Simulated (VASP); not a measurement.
# Al2O3 (R3m) in VASP: further runs

Runs on Al2O3. Level: PBEsol. Tasks: single point.

Program: VASP 6.6.1. These are calculated values, not measurements. Logs are shortened: lines on timing, memory, paths and dates and some standing lists are left out, and cuts for length are marked.

### 1 The cell of the first run

The structure is trigonal, space group R3m (No. 160). Conventional cell: a = 3.169 Å, b = 3.169 Å, c = 15.524 Å, α = 90.00°, β = 90.00°, γ = 120.00°. Within 2.7 Å of Al (site symmetry 3m) lie 7 O at 2.01 to 2.56 Å. Al (site symmetry 3m) has 5 O at 1.73 to 1.83 Å within 2.3 Å. Within 2.4 Å of O (site symmetry 3m) lie 3 Al at 1.83 Å. O (site symmetry 3m) has 4 Al at 1.73 to 2.02 Å within 2.3 Å. O (site symmetry 3m) has 4 Al at 1.76 to 2.01 Å within 2.3 Å.

### 2 Single point, PBEsol

INCAR

```
SYSTEM = Al2O3
  PREC = Accurate
  ENCUT = 600
  EDIFF = 1E-6
  ISMEAR = 0
  SIGMA = 0.05
  LREAL = .FALSE.
  LASPH = .TRUE.
  NELM = 120
  ALGO = Normal
  ISIF = 2
  LWAVE = .FALSE.
  LCHARG = .TRUE.
  GGA = PS
  LELF = .TRUE.
  LVHAR = .TRUE.
  NBANDS = 20
  GGA_COMPAT = .FALSE.
```

KPOINTS

```
Automatic mesh
0
G
  12 12 12
  0 0 0
```

POSCAR

```
Al2O3
1.0
    1.5843909772      0.9147485572      5.1745709616
   -1.5843909772      0.9147485572      5.1745709616
    0.0000000000     -1.8294971144      5.1745709616
Al O
2 3
Direct
    0.8070612800      0.8070612800      0.8070612800
    0.3067396100      0.3067396100      0.3067396100
    0.9718274100      0.9718274100      0.9718274100
    0.4178758700      0.4178758700      0.4178758700
    0.1934948100      0.1934948100      0.1934948100
```

Potentials or basis: VASP PAW PBE potentials, release 64 (Al, O).

Command:

```console
> cat potpaw_PBE.64/Al/POTCAR potpaw_PBE.64/O/POTCAR > POTCAR
> mpirun -np 1 vasp_std > vasp.out
```

OUTCAR:

```text
SYSTEM = Al2O3
   PREC = Accurate
   ENCUT = 600
   EDIFF = 1E-6
   ISMEAR = 0
   LREAL = .FALSE.
   LASPH = .TRUE.
   NELM = 120
   ISIF = 2
   GGA = PS

 ion  position               nearest neighbor table
   1  0.807  0.807  0.807-   5 2.01   5 2.01   5 2.01   4 2.02   4 2.02   4 2.02   3 2.56   2 3.16
                             2 3.16   2 3.16   2 3.17   2 3.17   2 3.17
   2  0.307  0.307  0.307-   4 1.73   5 1.76   3 1.83   3 1.83   3 1.83   1 3.16   1 3.16   1 3.16
                             1 3.17   1 3.17   1 3.17
   3  0.972  0.972  0.972-   2 1.83   2 1.83   2 1.83   1 2.56
   4  0.418  0.418  0.418-   2 1.73   1 2.02   1 2.02   1 2.02
   5  0.193  0.193  0.193-   2 1.76   1 2.01   1 2.01   1 2.01

  LATTYP: Found a trigonal (rhomboedric) cell.
 ALAT       =     5.4884646604
 COS(alpha) =     0.8333317128

  Lattice vectors:

 A1 = (   1.5843909772,   0.9147485572,   5.1745709616)
 A2 = (  -1.5843909772,   0.9147485572,   5.1745709616)
 A3 = (   0.0000000000,  -1.8294971144,   5.1745709616)

Analysis of symmetry for initial positions (statically):
=====================================================================
 Subroutine PRICEL returns:
 Original cell was already a primitive cell.

 Routine SETGRP: Setting up the symmetry group for a
 trigonal (rhombohedral) supercell.

 Subroutine GETGRP returns: Found  6 space group operations
 (whereof  6 operations were pure point group operations)
 out of a pool of 12 trial point group operations.

The static configuration has the point symmetry C_3v.

Analysis of symmetry for dynamics (positions and initial velocities):
=====================================================================
 Subroutine PRICEL returns:
 Original cell was already a primitive cell.

 Routine SETGRP: Setting up the symmetry group for a
 trigonal (rhombohedral) supercell.

 Subroutine GETGRP returns: Found  6 space group operations
 (whereof  6 operations were pure point group operations)
 out of a pool of 12 trial point group operations.

The dynamic configuration has the point symmetry C_3v.

 Subroutine INISYM returns: Found  6 space group operations
 (whereof  6 operations are pure point group operations),
 and found     1 'primitive' translations

----------------------------------------------------------------------------------------

                                     Primitive cell

  volume of cell :      44.9976

  direct lattice vectors                    reciprocal lattice vectors
     1.584390977  0.914748557  5.174570962     0.315578672  0.182199431  0.064417579
    -1.584390977  0.914748557  5.174570962    -0.315578672  0.182199431  0.064417579
     0.000000000 -1.829497114  5.174570962     0.000000000 -0.364398862  0.064417579

  length of vectors
     5.488464660  5.488464660  5.488464660     0.370048855  0.370048855  0.370048855

  position of ions in fractional coordinates (direct lattice)
     0.807061280  0.807061280  0.807061280
     0.306739610  0.306739610  0.306739610
     0.971827410  0.971827410  0.971827410
     0.417875870  0.417875870  0.417875870
     0.193494810  0.193494810  0.193494810

  ion indices of the primitive-cell ions
   primitive index   ion index
                 1           1
                 2           2
                 3           3
                 4           4
                 5           5

----------------------------------------------------------------------------------------

 KPOINTS: Automatic mesh

Automatic generation of k-mesh.
 Grid dimensions read from file:
 generate k-points for:   12   12   12

 Generating k-lattice:

  Cartesian coordinates                     Fractional coordinates (reciprocal lattice)
     0.026298223  0.015183286  0.005368132     0.083333333 -0.000000000  0.000000000
    -0.026298223  0.015183286  0.005368132    -0.000000000  0.083333333  0.000000000
     0.000000000 -0.030366572  0.005368132     0.000000000  0.000000000  0.083333333

  Length of vectors
     0.030837405  0.030837405  0.030837405

  Shift w.r.t. Gamma in fractional coordinates (k-lattice)
     0.000000000  0.000000000  0.000000000

 Subroutine IBZKPT returns following result:
 ===========================================

 Found    189 irreducible k-points:

 Following reciprocal coordinates:
            Coordinates               Weight
  0.000000  0.000000  0.000000      1.000000
  0.083333 -0.000000 -0.000000      6.000000
  0.166667 -0.000000 -0.000000      6.000000
  0.250000 -0.000000 -0.000000      6.000000
  0.333333 -0.000000 -0.000000      6.000000
  0.416667  0.000000 -0.000000      6.000000
[... 16 lines left out ...]
  0.500000  0.166667 -0.000000     12.000000
 -0.416667  0.166667  0.000000     12.000000
 [... further k-points ...]
   k-points           NKPTS =    189   k-points in BZ     NKDIM =    189   number of bands    NBANDS=     20
   number of dos      NEDOS =    301   number of ions     NIONS =      5
   total plane-waves  NPLWV = 110592
[... 35 lines left out ...]
     AMIX_MAG =   1.60;   BMIX_MAG =  1.00
  volume/ion in A,a.u.               =       9.00        60.73
  Fermi-wavevector in a.u.,A,eV,Ry     =   1.327645  2.508886 23.982196  1.762642
  Thomas-Fermi vector in A             =   2.456942
   LORBIT       =      0    0 simple, 1 ext, 2 COOP (PROOUT), +10 PAW based schemes
   GGA     = PS    functional components
   LHFCALC =     F    Hartree Fock is set to
   AEXX    =    0.0000 exact exchange contribution
   IVDW    =     0    specifies the selected vdW correction
   LEPSILON=     F    determine dielectric tensor
   LRPA    =     F    only Hartree local field effects (RPA)
 non-spin polarized calculation
 Gauss-broadening in eV      SIGMA  =   0.05
  energy-cutoff  :      600.00
  volume of cell :       45.00
 maximum number of plane-waves:      1518
 NGX is ok and might be reduce to    48
   NGX = 21   NGY = 21   NGZ = 21

 number of electron      24.0000000 magnetization

 Free energy of the ion-electron system (eV)
  ---------------------------------------------------
  ext. energy  EPLUGINS =         0.00000000
  ---------------------------------------------------
  free energy    TOTEN  =       -38.00533028 eV

  energy without entropy =      -38.00533028  energy(sigma->0) =      -38.00533028

 E-fermi :   6.5330     XC(G=0): -11.6208

 val. band max:        6.2887933600   @ k =   0.0000   0.0000   0.0000
 cond. band min:       9.8253903945   @ k =   0.0000   0.0000   0.0000
 fundamental gap:      3.5365970345
 Fermi energy:         6.5330158039

 k-point     1 :       0.0000    0.0000    0.0000
  band No.  band energies     occupation
      1     -13.3024      2.00000
      2     -10.8636      2.00000
      3     -10.6666      2.00000
      4       1.0781      2.00000
      5       2.4444      2.00000
      6       3.0910      2.00000
[... 12 lines left out ...]
     19      18.7839      0.00000
     20      21.4953      0.00000

 k-point     2 :       0.0833   -0.0000   -0.0000
  band No.  band energies     occupation
      1     -13.2307      2.00000
      2     -10.8859      2.00000
      3     -10.6167      2.00000
      4       0.9231      2.00000
      5       2.1555      2.00000
      6       3.0167      2.00000
[... 12 lines left out ...]
     19      18.9689      0.00000
     20      21.0438      0.00000

 k-point     3 :       0.1667   -0.0000   -0.0000
  band No.  band energies     occupation
      1     -13.0223      2.00000
      2     -10.9069      2.00000
      3     -10.5312      2.00000
      4       0.5501      2.00000
      5       1.6069      2.00000
      6       2.8336      2.00000
[... 12 lines left out ...]
     19      19.4944      0.00000
     20      20.2225      0.00000

 k-point     4 :       0.2500   -0.0000   -0.0000
  band No.  band energies     occupation
      1     -12.6988      2.00000
      2     -10.9003      2.00000
      3     -10.4856      2.00000
      4       0.1064      2.00000
      5       1.0553      2.00000
      6       2.4519      2.00000
[... 429 lines left out ...]
 k-point    23 :       0.5000    0.1667   -0.0000
  band No.  band energies     occupation
      1     -11.7192      2.00000
      2     -10.9667      2.00000
      3     -10.6443      2.00000
      4      -0.3608      2.00000
      5       0.2973      2.00000
      6       1.3247      2.00000
[... 12 lines left out ...]
     19      20.0080      0.00000
     20      20.5644      0.00000

 k-point    24 :      -0.4167    0.1667    0.0000
  band No.  band energies     occupation
      1     -11.5514      2.00000
      2     -10.9432      2.00000
      3     -10.7394      2.00000
      4      -0.4886      2.00000
      5       0.2110      2.00000
      6       1.3582      2.00000
[... 12 lines left out ...]
     19      20.1871      0.00000
     20      20.6152      0.00000

 [... further k-points ...]

------------------------ aborting loop because EDIFF is reached ----------------------------------------

  FORCE on cell =-STRESS in cart. coord.  units (eV):
  Direction    XX          YY          ZZ          XY          YZ          ZX
  --------------------------------------------------------------------------------------
  -------------------------------------------------------------------------------------
  Total       -3.8529246     -3.8529246     11.0347983      0.0000000     -0.0000000      0.0000000
  in kB     -137.1865092   -137.1865092    392.9029508      0.0000000     -0.0000000      0.0000000
  external PRESSURE =      39.5099774 kB  Pullay stress =       0.0000000 kB

 VOLUME and BASIS-vectors are now :
 -----------------------------------------------------------------------------
  energy-cutoff  :      600.00
  volume of cell :       45.00
      direct lattice vectors                 reciprocal lattice vectors
     1.584390977  0.914748557  5.174570962     0.315578672  0.182199431  0.064417579
    -1.584390977  0.914748557  5.174570962    -0.315578672  0.182199431  0.064417579
     0.000000000 -1.829497114  5.174570962     0.000000000 -0.364398862  0.064417579

 POSITION                                       TOTAL-FORCE (eV/Angst)
 -----------------------------------------------------------------------------------
      0.00000      0.00000     12.52859         0.000000      0.000000      0.802111
      0.00000      0.00000      4.76174         0.000000      0.000000     -0.666621
      0.00000      0.00000     15.08637         0.000000      0.000000     -0.236306
      0.00000      0.00000      6.48699         0.000000      0.000000      1.942809
      0.00000      0.00000      3.00376         0.000000     -0.000000     -1.841993
 -----------------------------------------------------------------------------------
    total drift:                                0.000000      0.000000      0.000229

  FREE ENERGIE OF THE ION-ELECTRON SYSTEM (eV)
  ---------------------------------------------------
  free  energy   TOTEN  =       -38.0053302847 eV

  energy  without entropy=      -38.0053302847  energy(sigma->0) =      -38.00533028
```

It took 17 min on 1 thread of AMD EPYC 7R13, shared host; peak memory 0.38 GiB.

What came out:

```yaml
Free_energy: -38.0053 eV
Pressure: 4.0 GPa
Largest_force: 1.943 eV/Å
Band_gap_on_the_k_mesh: 3.54 eV
```

Forces in eV/Å, atoms in the order of the input:
```
Al   0.000  0.000  0.802
Al   0.000  0.000 -0.667
O    0.000  0.000 -0.236
O    0.000  0.000  1.943
O    0.000  0.000 -1.842
```

Caveat: the cell stands under pressure; the PAW data sets were made with another functional, which shifts forces and pressure a little.

### 3 Single point, PBEsol

INCAR

```
  PREC = Accurate
  ENCUT = 600
  EDIFF = 1E-6
  ISMEAR = 0
  SIGMA = 0.05
  LREAL = F
  LASPH = T
  NELM = 120
  ALGO = Normal
  ISIF = 2
  LWAVE = F
  LCHARG = F
  GGA = PS
  NBANDS = 20
  GGA_COMPAT = F
```

KPOINTS

```
Automatic mesh
0
Gamma
  12 12 12
```

Edit POSCAR of step 2 so:

```diff
@@ -2,5 +2,5 @@
 1.0
-    1.5843909772      0.9147485572      5.1745709616
-   -1.5843909772      0.9147485572      5.1745709616
-    0.0000000000     -1.8294971144      5.1745709616
+    1.4123475701      0.8154192497      6.5120225223
+   -1.4123475701      0.8154192497      6.5120225223
+    0.0000000000     -1.6308384995      6.5120225223
 Al O
```

Potentials or basis: VASP PAW PBE potentials, release 64 (Al, O).

Command:

```console
> cat potpaw_PBE.64/Al/POTCAR potpaw_PBE.64/O/POTCAR > POTCAR
> mpirun -np 1 vasp_std > vasp.out
```

It took 28 min on 1 thread of AMD EPYC 7R13, shared host; peak memory 0.44 GiB.

The run converged. Its results:

* Free energy: -37.4998 eV
* Pressure: 15.2 GPa
* Largest force: 0.450 eV/Å
* Band gap on the k mesh: 3.99 eV

Forces in eV/Å, atoms in the order of the input:
```
Al   0.000  0.000 -0.441
Al   0.000  0.000  0.450
O    0.000  0.000 -0.121
O    0.000  0.000  0.154
O    0.000  0.000 -0.041
```

Stress tensor (GPa, compression positive):
```
 40.95   0.00   0.00
  0.00  40.95   0.00
  0.00   0.00 -36.21
```

Levels at points of the mesh, in eV from the valence-band top:
| k point | band 10 | band 11 | band 12 | band 13 | band 14 | band 15 |
| --- | --- | --- | --- | --- | --- | --- |
| (0.00, 0.00, 0.00) | -0.45 | 0.00 | 0.00 | 3.99 | 7.97 | 8.73 |
| (0.50, 0.00, 0.00) | -1.74 | -1.60 | -0.62 | 6.24 | 8.18 | 9.25 |
| (0.50, 0.50, 0.00) | -1.69 | -1.51 | -0.68 | 6.25 | 7.54 | 9.80 |
| (0.50, 0.50, 0.50) | -0.71 | -0.01 | -0.01 | 5.14 | 6.84 | 8.82 |

Caveat: the cell stands under pressure; the PAW data sets were made with another functional, which shifts forces and pressure a little.

### 4 Single point, PBEsol

INCAR

```
PREC     = Accurate       # precision mode
ENCUT    = 600            # plane-wave cutoff, eV
EDIFF    = 1E-6           # SCF threshold, eV
ISMEAR   = 0              # smearing method
SIGMA    = 0.05           # smearing width, eV
LREAL    = False          # projectors in reciprocal space
LASPH    = True           # aspherical terms in the spheres
NELM     = 120            # most SCF steps
ALGO     = Normal         # electronic algorithm
ISIF     = 2              # what is computed and relaxed
LWAVE    = False          # write WAVECAR
LCHARG   = False          # write CHGCAR
GGA      = PS             # functional
NBANDS   = 20             # bands
GGA_COMPAT= False
```

KPOINTS is that of step 3.

Edit POSCAR of step 3 so:

```diff
@@ -2,5 +2,5 @@
 1.0
-    1.4123475701      0.8154192497      6.5120225223
-   -1.4123475701      0.8154192497      6.5120225223
-    0.0000000000     -1.6308384995      6.5120225223
+    1.5431425979      0.8909337943      5.4549019427
+   -1.5431425979      0.8909337943      5.4549019427
+    0.0000000000     -1.7818675886      5.4549019427
 Al O
```

Command:

```console
> cat potpaw_PBE.64/Al/POTCAR potpaw_PBE.64/O/POTCAR > POTCAR
> mpirun -np 1 vasp_std > vasp.out
```

It took 12 min on 1 thread of AMD EPYC 7R13, shared host; peak memory 0.38 GiB.

It converged, with:

```
Free energy            : -38.5952 eV
Pressure               : 1.6 GPa
Largest force          : 0.628 eV/Å
Band gap on the k mesh : 3.85 eV
```

Forces on the atoms (eV/Å):
```
Al   0.000  0.000  0.344
Al   0.000  0.000 -0.291
O    0.000  0.000 -0.078
O    0.000  0.000  0.628
O    0.000  0.000 -0.603
```

Stress tensor (GPa, compression positive):
```
-7.28  0.00  0.00
 0.00 -7.28  0.00
 0.00  0.00 19.43
```

Levels at points of the mesh, in eV from the valence-band top:
```tsv
k point	band 8	band 9	band 10	band 11	band 12	band 13	band 14	band 15	band 16	band 17
(0.00, 0.00, 0.00)	-2.43	-2.43	-1.37	-1.37	0.00	3.85	7.32	7.70	11.76	11.76
(0.50, 0.00, 0.00)	-3.44	-2.89	-2.50	-1.19	-0.51	6.73	7.40	9.47	11.54	12.51
(0.50, 0.50, 0.00)	-2.64	-2.59	-2.19	-1.73	-0.99	6.29	7.92	8.87	11.93	12.70
(0.50, 0.50, 0.50)	-2.21	-2.21	-1.68	-1.52	-1.52	5.38	6.20	7.32	11.68	11.68
```

Caveat: the PAW data sets were made with another functional, which shifts forces and pressure a little.

### 5 Single point, PBEsol

INCAR

```
PREC = Accurate
ENCUT = 600
EDIFF = 1E-6
ISMEAR = 0
SIGMA = 0.05
LREAL = F
LASPH = T
NELM = 120
ALGO = Normal
ISIF = 2
LWAVE = F
LCHARG = T
GGA = PS
LELF = T
LVHAR = T
NBANDS = 20
GGA_COMPAT = F
```

KPOINTS

```
regular mesh
0
Gamma
  12 12 12
```

Edit POSCAR of step 4 so:

```diff
@@ -2,5 +2,5 @@
 1.0
-    1.5431425979      0.8909337943      5.4549019427
-   -1.5431425979      0.8909337943      5.4549019427
-    0.0000000000     -1.7818675886      5.4549019427
+    1.4539108383      0.8394158138      6.1450231028
+   -1.4539108383      0.8394158138      6.1450231028
+    0.0000000000     -1.6788316277      6.1450231028
 Al O
```

Command:

```console
> cat potpaw_PBE.64/Al/POTCAR potpaw_PBE.64/O/POTCAR > POTCAR
> mpirun -np 1 vasp_std > vasp.out
```

Wall time 22 min (1 thread of AMD EPYC 7R13, shared host); peak memory 0.45 GiB.

Results (log left out):

```
Free energy            : -38.4370 eV
Pressure               : 7.3 GPa
Largest force          : 0.292 eV/Å
Band gap on the k mesh : 4.44 eV
```

Forces on the atoms (eV/Å):
```
Al   0.000  0.000 -0.292
Al   0.000  0.000  0.251
O    0.000  0.000 -0.034
O    0.000  0.000 -0.146
O    0.000  0.000  0.221
```

Stress tensor (GPa, compression positive):
```
 20.23   0.00   0.00
  0.00  20.23   0.00
  0.00   0.00 -18.46
```

Levels at points of the mesh, in eV from the valence-band top:
```
           k point  band 9  band 10  band 11  band 12  band 13  band 14  band 15  band 16
(0.00, 0.00, 0.00)   -1.14    -0.35    -0.35     0.00     4.44     7.98     8.33    12.69
(0.50, 0.00, 0.00)   -2.16    -2.09    -1.19    -0.76     6.79     8.66     9.58    10.82
(0.50, 0.50, 0.00)   -2.21    -2.03    -1.25    -0.90     6.75     8.17     9.61    11.32
(0.50, 0.50, 0.50)   -1.12    -1.12    -0.38    -0.38     5.73     6.85     8.27    12.99
```

Caveat: the cell stands under pressure; the PAW data sets were made with another functional, which shifts forces and pressure a little. A k mesh can miss the band edges.

### 6 Summary

| cell | gap on the mesh (eV) | pressure (GPa) | largest force (eV/Å) |
| --- | --- | --- | --- |
| a = 5.488 Å, angles 33.6°, 5 atoms | 3.54 | 4.0 | 1.94 |
| a = 6.713 Å, angles 24.3°, 5 atoms | 3.99 | 15.2 | 0.45 |
| a = 5.739 Å, angles 31.2°, 5 atoms | 3.85 | 1.6 | 0.63 |
| a = 6.370 Å, angles 26.4°, 5 atoms | 4.44 | 7.3 | 0.29 |

Alike in all rows: task single point; level PBEsol; potentials or basis VASP PAW PBE potentials, release 64 (Al, O); no spin polarisation; k mesh 12 × 12 × 12; cutoff (eV) 600; smearing gaussian 0.05 eV.

Caveats: the PAW data sets were made with another functional, which shifts forces and pressure a little; the cell stands under pressure (at least some runs).

Absolute energies hang on the potentials; compare differences alone.
